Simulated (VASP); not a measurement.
Wanted: the native input for a VASP 6.6.1 run.

* Task: single point
* Functional: r2SCAN
* Potentials or basis: VASP PAW PBE potentials, release 64 (Si, O)
* Cutoff: 660 eV
* k mesh: 4 × 4 × 4
* Occupations: gaussian, width 0.01 eV
* Spin: no spin polarisation
* Dipole correction: no
* Further INCAR settings: ALGO = Normal; EDIFF = 1e-06; NBANDS = 34

Crystal: SiO2.

```
Si O
1.0
     4.92078    0.00000    0.00000
    -2.46039    4.26152    0.00000
     0.00000    0.00000    5.41656
Si O
3 6
Direct
  0.46901 0.00000 0.66667
  0.00000 0.46901 0.33333
  0.53099 0.53099 0.00000
  0.41319 0.26896 0.78463
  0.73104 0.14423 0.45130
  0.85577 0.58681 0.11797
  0.26896 0.41319 0.21537
  0.14423 0.73104 0.54870
  0.58681 0.85577 0.88203
```

The input as run:

POSCAR

```
SiO2
1.0
    4.9207756807      0.0000000000      0.0000000000
   -2.4603878403      4.2615167458      0.0000000000
    0.0000000000      0.0000000000      5.4165648317
Si O
3 6
Direct
    0.4690101111      0.0000000000      0.6666666667
    0.0000000000      0.4690101111      0.3333333333
    0.5309898889      0.5309898889      0.0000000000
    0.4131937083      0.2689605314      0.7846348765
    0.7310394686      0.1442331769      0.4513015432
    0.8557668231      0.5868062917      0.1179682098
    0.2689605314      0.4131937083      0.2153651235
    0.1442331769      0.7310394686      0.5486984568
    0.5868062917      0.8557668231      0.8820317902
```

INCAR.step1

```
SYSTEM = SiO2
PREC     = Accurate       ! precision mode
ENCUT    = 660            ! plane-wave cutoff, eV
ISMEAR   = 0              ! smearing method
SIGMA    = 0.01           ! smearing width, eV
LREAL    = .FALSE.        ! projectors in reciprocal space
LASPH    = .TRUE.         ! aspherical terms in the spheres
NELM     = 120            ! most SCF steps
NBANDS   = 34             ! bands
GGA      = PE             ! functional
ALGO     = Normal         ! electronic algorithm
EDIFF    = 1E-5           ! SCF threshold, eV
LWAVE    = .TRUE.         ! write WAVECAR
LCHARG   = .FALSE.        ! write CHGCAR
GGA_COMPAT= .FALSE.
```

INCAR.step2

```
SYSTEM = SiO2
PREC     = Accurate       ! precision mode
ENCUT    = 660            ! plane-wave cutoff, eV
EDIFF    = 1E-6           ! SCF threshold, eV
ISMEAR   = 0              ! smearing method
SIGMA    = 0.01           ! smearing width, eV
LREAL    = .FALSE.        ! projectors in reciprocal space
LASPH    = .TRUE.         ! aspherical terms in the spheres
NELM     = 120            ! most SCF steps
ALGO     = Normal         ! electronic algorithm
ISIF     = 2              ! what is computed and relaxed
LWAVE    = .FALSE.        ! write WAVECAR
LCHARG   = .TRUE.         ! write CHGCAR
METAGGA  = R2SCAN         ! meta-GGA
LMIXTAU  = .TRUE.       
LELF     = .TRUE.         ! ELF
LVHAR    = .TRUE.       
NBANDS   = 34             ! bands
ISTART   = 1            
GGA_COMPAT= .FALSE.
```

KPOINTS

```
regular mesh
0
G
  4 4 4
  0 0 0
```

Potentials or basis: VASP PAW PBE potentials, release 64 (Si, O).

Command:

```sh
$ cat potpaw_PBE.64/Si/POTCAR potpaw_PBE.64/O/POTCAR > POTCAR
$ cp INCAR.step1 INCAR
$ mpirun -np 1 vasp_std > vasp.out
$ cp INCAR.step2 INCAR
$ mpirun -np 1 vasp_std > vasp.out
```

It gave:

```yaml
Pressure: -0.1 GPa
Largest_force: 0.018 eV/Å
Band_gap_on_the_k_mesh: 6.63 eV (least direct gap 6.91 eV)
```

Caveat: the PAW data sets were made with another functional, which shifts forces and pressure a little.

Run time: 7.9 min on 1 thread of Oxide Virtual Turin-like Processor (shared host), peak memory 0.29 GiB.
